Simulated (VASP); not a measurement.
Here is a VASP 6.6.1 calculation.

INCAR

```
PREC     = Accurate       # precision mode
ENCUT    = 500            # plane-wave cutoff, eV
EDIFF    = 1E-6           # SCF threshold, eV
ISMEAR   = 0              # smearing method
SIGMA    = 0.05           # smearing width, eV
LREAL    = F              # projectors in reciprocal space
LASPH    = T              # aspherical terms in the spheres
NELM     = 120            # most SCF steps
ALGO     = Normal         # electronic algorithm
ISIF     = 2              # what is computed and relaxed
LWAVE    = F              # write WAVECAR
LCHARG   = F              # write CHGCAR
GGA      = PE             # functional
NBANDS   = 12             # bands
GGA_COMPAT= F
```

The input KPOINTS:

```
Automatic mesh
0
Gamma
  22 22 22
```

Contents of POSCAR:

```
Au
1.0
    0.0000000000      1.9314799356      1.9314799356
    1.9314799356      0.0000000000      1.9314799356
    1.9314799356      1.9314799356      0.0000000000
Au
1
Direct
    0.0000000000      0.0000000000      0.0000000000
```

Potentials or basis: VASP PAW PBE potentials, release 64 (Au).

Run with:

```console
$ cat potpaw_PBE.64/Au/POTCAR > POTCAR
$ mpirun -np 1 vasp_std > vasp.out
```

(1) Estimate the band gap on the k mesh.

(2) What does it give for the pressure?

Results:

(1) zero (an odd number of electrons rules out a gap without spin polarisation).

(2) 58.1 GPa.

Caveat: the cell stands under pressure; spin-orbit coupling is left out, which moves the levels of the heavy elements.

Cost: the PBE single point behind this took 34 s on one MPI rank of Intel Xeon (Emerald Rapids). The host was shared with other jobs, which can slow a run.
